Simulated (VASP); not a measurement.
# P (Cmce) in VASP: single point with LDA

Aim: the single point of P with LDA.

Program: VASP 6.6.1. These are calculated values, not measurements. Logs are shortened: lines on timing, memory, paths and dates and some standing lists are left out, and cuts for length are marked.

## 1. The cell of the first run

The structure is orthorhombic, space group Cmce (No. 64). Conventional cell: a = 3.352 Å, b = 10.078 Å, c = 4.039 Å, α = 90.00°, β = 90.00°, γ = 90.00°. P (site symmetry m) has 5 P at 2.23 to 3.07 Å within 3.1 Å.

## 2. Single point, LDA

INCAR reads:

```
SYSTEM = P
PREC = Accurate
ENCUT = 500
EDIFF = 1E-6
ISMEAR = 1
SIGMA = 1.0
LREAL = .FALSE.
LASPH = .TRUE.
NELM = 120
ALGO = Normal
ISIF = 2
LWAVE = .FALSE.
LCHARG = .FALSE.
GGA = CA
NBANDS = 18
GGA_COMPAT = .FALSE.
```

KPOINTS reads:

```
Automatic mesh
0
G
  10 10 8
  0 0 0
```

POSCAR reads:

```
P
1.0
    1.6761948657     -5.0390752980      0.0000000000
    1.6761948657      5.0390752980      0.0000000000
    0.0000000000      0.0000000000      4.0387457901
P
4
Direct
    0.1075544155      0.8924455845      0.9323210340
    0.6075544155      0.3924455845      0.5676789660
    0.8924455845      0.1075544155      0.0676789660
    0.3924455845      0.6075544155      0.4323210340
```

Potentials or basis: VASP PAW LDA potentials, release 64 (P).

On the command line:

```sh
cat potpaw_LDA.64/P/POTCAR > POTCAR
mpirun -np 1 vasp_std > vasp.out
```

OUTCAR:

```text
SYSTEM = P
   PREC = Accurate
   ENCUT = 500
   EDIFF = 1E-6
   ISMEAR = 1
   LREAL = .FALSE.
   LASPH = .TRUE.
   NELM = 120
   ISIF = 2
   GGA = CA

 ion  position               nearest neighbor table
   1  0.108  0.892  0.932-   2 2.23   2 2.23   3 2.24
   2  0.608  0.392  0.568-   1 2.23   1 2.23   4 2.24
   3  0.892  0.108  0.068-   4 2.23   4 2.23   1 2.24
   4  0.392  0.608  0.432-   3 2.23   3 2.23   2 2.24

  LATTYP: Found a base centered orthorhombic cell.
 ALAT       =     3.3523897314
 B/A-ratio  =     3.0062586404
 C/A-ratio  =     1.2047363564

  Lattice vectors:

 A1 = (   1.6761948657,  -5.0390752980,   0.0000000000)
 A2 = (   1.6761948657,   5.0390752980,   0.0000000000)
 A3 = (   0.0000000000,   0.0000000000,   4.0387457901)

Analysis of symmetry for initial positions (statically):
=====================================================================
 Subroutine PRICEL returns:
 Original cell was already a primitive cell.

 Routine SETGRP: Setting up the symmetry group for a
 base centered orthorhombic supercell.

 Subroutine GETGRP returns: Found  8 space group operations
 (whereof  4 operations were pure point group operations)
 out of a pool of  8 trial point group operations.

The static configuration has the point symmetry C_2h.
 The point group associated with its full space group is D_2h.

Analysis of symmetry for dynamics (positions and initial velocities):
=====================================================================
 Subroutine PRICEL returns:
 Original cell was already a primitive cell.

 Routine SETGRP: Setting up the symmetry group for a
 base centered orthorhombic supercell.

 Subroutine GETGRP returns: Found  8 space group operations
 (whereof  4 operations were pure point group operations)
 out of a pool of  8 trial point group operations.

The dynamic configuration has the point symmetry C_2h.
 The point group associated with its full space group is D_2h.

 Subroutine INISYM returns: Found  8 space group operations
 (whereof  4 operations are pure point group operations),
 and found     1 'primitive' translations

----------------------------------------------------------------------------------------

                                     Primitive cell

  volume of cell :      68.2263

  direct lattice vectors                    reciprocal lattice vectors
     1.676194866 -5.039075298  0.000000000     0.298294673 -0.099224554  0.000000000
     1.676194866  5.039075298  0.000000000     0.298294673  0.099224554  0.000000000
     0.000000000  0.000000000  4.038745790     0.000000000  0.000000000  0.247601620

  length of vectors
     5.310546967  5.310546967  4.038745790     0.314364795  0.314364795  0.247601620

  position of ions in fractional coordinates (direct lattice)
     0.107554415  0.892445585  0.932321034
     0.607554415  0.392445585  0.567678966
     0.892445585  0.107554415  0.067678966
     0.392445585  0.607554415  0.432321034

  ion indices of the primitive-cell ions
   primitive index   ion index
                 1           1
                 2           2
                 3           3
                 4           4

----------------------------------------------------------------------------------------

 KPOINTS: Automatic mesh

Automatic generation of k-mesh.
 Grid dimensions read from file:
 generate k-points for:   10   10    8

 Generating k-lattice:

  Cartesian coordinates                     Fractional coordinates (reciprocal lattice)
     0.029829467 -0.009922455  0.000000000     0.100000000  0.000000000  0.000000000
     0.029829467  0.009922455  0.000000000     0.000000000  0.100000000  0.000000000
     0.000000000  0.000000000  0.030950202     0.000000000  0.000000000  0.125000000

  Length of vectors
     0.031436479  0.031436479  0.030950202

  Shift w.r.t. Gamma in fractional coordinates (k-lattice)
     0.000000000  0.000000000  0.000000000

 Subroutine IBZKPT returns following result:
 ===========================================

 Found    155 irreducible k-points:

 Following reciprocal coordinates:
            Coordinates               Weight
  0.000000  0.000000  0.000000      1.000000
  0.100000  0.000000  0.000000      4.000000
  0.200000  0.000000  0.000000      4.000000
  0.300000  0.000000  0.000000      4.000000
  0.400000 -0.000000  0.000000      4.000000
  0.500000 -0.000000  0.000000      2.000000
[... 16 lines left out ...]
  0.300000  0.300000  0.000000      2.000000
  0.400000  0.300000  0.000000      4.000000
 [... further k-points ...]
   k-points           NKPTS =    155   k-points in BZ     NKDIM =    155   number of bands    NBANDS=     18
   number of dos      NEDOS =    301   number of ions     NIONS =      4
   total plane-waves  NPLWV =  48000
   dimension x,y,z NGX =    40 NGY =   40 NGZ =   30
   dimension x,y,z NGXF=    80 NGYF=   80 NGZF=   60
   ions per type =               4
   NGX,Y,Z   is equivalent  to a cutoff of  12.52, 12.52, 12.35 a.u.
   NGXF,Y,Z  is equivalent  to a cutoff of  25.04, 25.04, 24.70 a.u.
 SYSTEM =  P
   PREC   = accura    normal or accurate (medium, high low for compatibility)
   ISTART =      0    job   : 0-new  1-cont  2-samecut
   ICHARG =      2    charge: 1-file 2-atom 10-const
   ISPIN  =      1    spin polarized calculation?
   LNONCOLLINEAR =      F non collinear calculations
   LSORBIT =      F    spin-orbit coupling
   LASPH  =      T    aspherical Exc in radial PAW
   ENCUT  =  500.0 eV  36.75 Ry    6.06 a.u.   9.68  9.68  7.36*2*pi/ulx,y,z
   NELM   =    120;   NELMIN=  2; NELMDL= -5     # of ELM steps
   EDIFF  = 0.1E-05   stopping-criterion for ELM
   LREAL  =      F    real-space projection
   EDIFFG = 0.1E-04   stopping-criterion for IOM
   NSW    =      0    number of steps for IOM
   IBRION =     -1    ionic relax: 0-MD 1-quasi-New 2-CG
   NFREE  =      0    steps in history (QN), initial steepest desc. (CG)
   ISIF   =      2    stress and relaxation
   ISYM   =      2    0-nonsym 1-usesym 2-fastsym
   POTIM  = 0.5000    time-step for ionic-motion
   TEBEG  =    0.0;   TEEND  =   0.0 temperature during run
   PSTRESS=    0.0 pullay stress
   NELECT =      20.0000    total number of electrons
   NUPDOWN=      -1.0000    fix difference up-down
   EMIN   =  10.00;   EMAX   =-10.00  energy-range for DOS
   EFERMI =   0.00;   METHOD = LEGACY
   ISMEAR =     1;   SIGMA  =   1.00  broadening in eV -4-tet -1-fermi 0-gaus
   EFERMI_NEDOS =   21; number of points for ismear=-14 and -15
   IALGO  =     38    algorithm
   IMIX   =      4    mixing-type and parameters
     AMIX     =   0.40;   BMIX     =  1.00
     AMIX_MAG =   1.60;   BMIX_MAG =  1.00
  volume/ion in A,a.u.               =      17.06       115.10
  Fermi-wavevector in a.u.,A,eV,Ry     =   1.087512  2.055100 16.091381  1.182683
  Thomas-Fermi vector in A             =   2.223673
   LORBIT       =      0    0 simple, 1 ext, 2 COOP (PROOUT), +10 PAW based schemes
   GGA     = CA    functional components
   LHFCALC =     F    Hartree Fock is set to
   AEXX    =    0.0000 exact exchange contribution
   IVDW    =     0    specifies the selected vdW correction
   LEPSILON=     F    determine dielectric tensor
   LRPA    =     F    only Hartree local field effects (RPA)
 non-spin polarized calculation
 Methfessel and Paxton  Order N= 1 SIGMA  =   1.00
  energy-cutoff  :      500.00
  volume of cell :       68.23
 maximum number of plane-waves:      1748
   NGX = 19   NGY = 19   NGZ = 15

 number of electron      19.9999997 magnetization

 Free energy of the ion-electron system (eV)
  ---------------------------------------------------
  ext. energy  EPLUGINS =         0.00000000
  ---------------------------------------------------
  free energy    TOTEN  =       -24.04921951 eV

  energy without entropy =      -24.23041612  energy(sigma->0) =      -24.10961838

 E-fermi :   7.7082     XC(G=0): -10.6098

 val. band max:        7.6789976646   @ k =   0.5000   0.1000   0.0000
 cond. band min:       7.7190032678   @ k =   0.4000   0.2000   0.0000
 fundamental gap:      0.0400056032
 Fermi energy:         7.7082307429

 k-point     1 :       0.0000    0.0000    0.0000
  band No.  band energies     occupation
      1      -8.4023      2.00000
      2      -4.8081      2.00000
      3      -1.2239      2.00000
      4       0.2157      2.00000
      5       2.5049      2.00000
      6       3.4118      2.00000
[... 10 lines left out ...]
     17      14.8043     -0.00000
     18      15.1021     -0.00000

 k-point     2 :       0.1000    0.0000    0.0000
  band No.  band energies     occupation
      1      -8.2767      2.00000
      2      -4.7167      2.00000
      3      -1.3829      2.00000
      4       0.3565      2.00000
      5       2.6267      2.00000
      6       2.8485      2.00000
[... 10 lines left out ...]
     17      13.6624     -0.00000
     18      14.6723     -0.00000

 k-point     3 :       0.2000    0.0000    0.0000
  band No.  band energies     occupation
      1      -7.9021      2.00000
      2      -4.4393      2.00000
      3      -1.9637      2.00000
      4       0.7690      2.00000
      5       1.4356      2.00000
      6       2.4508      2.00000
[... 10 lines left out ...]
     17      12.3258     -0.00000
     18      14.5393     -0.00000

 k-point     4 :       0.3000    0.0000    0.0000
  band No.  band energies     occupation
      1      -7.2858      2.00000
      2      -3.9679      2.00000
      3      -2.9902      2.00000
      4      -0.0126      2.00000
      5       1.4184      2.00000
      6       2.3969      2.00000
[... 10 lines left out ...]
     17      14.0023     -0.00000
     18      14.5011     -0.00000

 k-point     5 :       0.4000   -0.0000    0.0000
  band No.  band energies     occupation
      1      -6.4424      2.00000
      2      -4.2108      2.00000
      3      -3.2931      2.00000
      4      -1.3097      2.00000
      5       2.2118      2.00000
      6       2.7014      2.00000
[... 10 lines left out ...]
     17      14.6878     -0.00000
     18      14.8192     -0.00000

 k-point     6 :       0.5000   -0.0000    0.0000
  band No.  band energies     occupation
      1      -5.3995      2.00000
      2      -5.3995      2.00000
      3      -2.4074      2.00000
      4      -2.4074      2.00000
      5       2.8122      2.00000
      6       2.8122      2.00000
[... 10 lines left out ...]
     17      14.8606     -0.00000
     18      14.8606     -0.00000

 k-point     7 :       0.1000    0.1000    0.0000
  band No.  band energies     occupation
      1      -7.9324      2.00000
      2      -4.3319      2.00000
      3      -1.9573      2.00000
      4       0.6363      2.00000
      5       1.4127      2.00000
      6       2.4215      2.00000
[... 10 lines left out ...]
     17      12.2441     -0.00000
     18      15.1775     -0.00000

 k-point     8 :       0.2000    0.1000    0.0000
  band No.  band energies     occupation
      1      -7.3437      2.00000
      2      -3.7689      2.00000
      3      -2.9467      2.00000
      4      -0.1439      2.00000
      5       1.1726      2.00000
      6       2.3775      2.00000
[... 10 lines left out ...]
     17      14.0809     -0.00000
     18      14.6444     -0.00000
[... 229 lines left out ...]
     17      13.7797     -0.00000
     18      14.5548     -0.00000

 k-point    20 :      -0.4000    0.2000    0.0000
  band No.  band energies     occupation
      1      -7.6976      2.00000
      2      -5.0308      2.00000
      3      -2.0010      2.00000
      4       1.5456      2.00000
      5       1.6397      2.00000
      6       2.5085      2.00000
[... 10 lines left out ...]
     17      12.6303     -0.00000
     18      13.6832     -0.00000

 k-point    21 :      -0.3000    0.2000    0.0000
  band No.  band energies     occupation
      1      -8.1100      2.00000
      2      -5.2302      2.00000
      3      -1.3346      2.00000
      4       1.0111      2.00000
      5       2.5630      2.00000
      6       2.8413      2.00000
[... 10 lines left out ...]
     17      13.3144     -0.00000
     18      13.8781     -0.00000

 k-point    22 :      -0.2000    0.2000    0.0000
  band No.  band energies     occupation
      1      -8.2856      2.00000
      2      -5.1876      2.00000
      3      -1.1680      2.00000
      4       0.6918      2.00000
      5       2.7054      2.00000
      6       3.2746      2.00000
[... 10 lines left out ...]
     17      14.1286     -0.00000
     18      14.4316     -0.00000

 k-point    23 :       0.3000    0.3000    0.0000
  band No.  band energies     occupation
      1      -6.1798      2.00000
      2      -4.3931      2.00000
      3      -3.9536      2.00000
      4      -0.6747      2.00000
      5       2.5086      2.00000
      6       3.1676      2.00000
[... 10 lines left out ...]
     17      15.0336     -0.00000
     18      15.0356     -0.00000

 k-point    24 :       0.4000    0.3000    0.0000
  band No.  band energies     occupation
      1      -6.9761      2.00000
      2      -4.7649      2.00000
      3      -3.1515      2.00000
      4       0.6400      2.00000
      5       2.3350      2.00000
      6       2.6837      2.00000
[... 10 lines left out ...]
     17      13.6427     -0.00000
     18      14.7472     -0.00000

 [... further k-points ...]

------------------------ aborting loop because EDIFF is reached ----------------------------------------

  FORCE on cell =-STRESS in cart. coord.  units (eV):
  Direction    XX          YY          ZZ          XY          YZ          ZX
  --------------------------------------------------------------------------------------
  -------------------------------------------------------------------------------------
  Total       -0.9150913      0.1057075     -0.1199028      0.0000000      0.0000000      0.0000000
  in kB      -21.4893436      2.4823593     -2.8157097      0.0000000      0.0000000      0.0000000
  external PRESSURE =      -7.2742313 kB  Pullay stress =       0.0000000 kB

 VOLUME and BASIS-vectors are now :
 -----------------------------------------------------------------------------
  energy-cutoff  :      500.00
  volume of cell :       68.23
      direct lattice vectors                 reciprocal lattice vectors
     1.676194866 -5.039075298  0.000000000     0.298294673 -0.099224554  0.000000000
     1.676194866  5.039075298  0.000000000     0.298294673  0.099224554  0.000000000
     0.000000000  0.000000000  4.038745790     0.000000000  0.000000000  0.247601620

 POSITION                                       TOTAL-FORCE (eV/Angst)
 -----------------------------------------------------------------------------------
      1.67619      3.95513      3.76541         0.000000     -0.006369     -0.002104
      1.67619     -1.08395      2.29271         0.000000     -0.006369      0.002104
      1.67619     -3.95513      0.27334         0.000000      0.006369      0.002104
      1.67619      1.08395      1.74603         0.000000      0.006369     -0.002104
 -----------------------------------------------------------------------------------
    total drift:                                0.000000     -0.000000      0.000000

  FREE ENERGIE OF THE ION-ELECTRON SYSTEM (eV)
  ---------------------------------------------------
  free  energy   TOTEN  =       -24.0492195136 eV

  energy  without entropy=      -24.2304161189  energy(sigma->0) =      -24.10961838
```

It took 3.2 min on 1 thread of Intel Xeon 8481C, shared host; peak memory 0.25 GiB.

What came out:

```
Free energy            : -24.0492 eV
Pressure               : -0.7 GPa
Largest force          : 0.007 eV/Å
Band gap on the k mesh : zero (bands 10 and 11 overlap by 0.16 eV)
```

Forces on the atoms (eV/Å):
```
P    0.000 -0.006 -0.002
P    0.000 -0.006  0.002
P    0.000  0.006  0.002
P    0.000  0.006 -0.002
```

Stress tensor (GPa, compression positive):
```
-2.15  0.00  0.00
 0.00  0.25  0.00
 0.00  0.00 -0.28
```

Caveat: so wide a smearing shifts energies and pressures.

The gap in the log of VASP goes by the Fermi energy; the results here count the filled bands.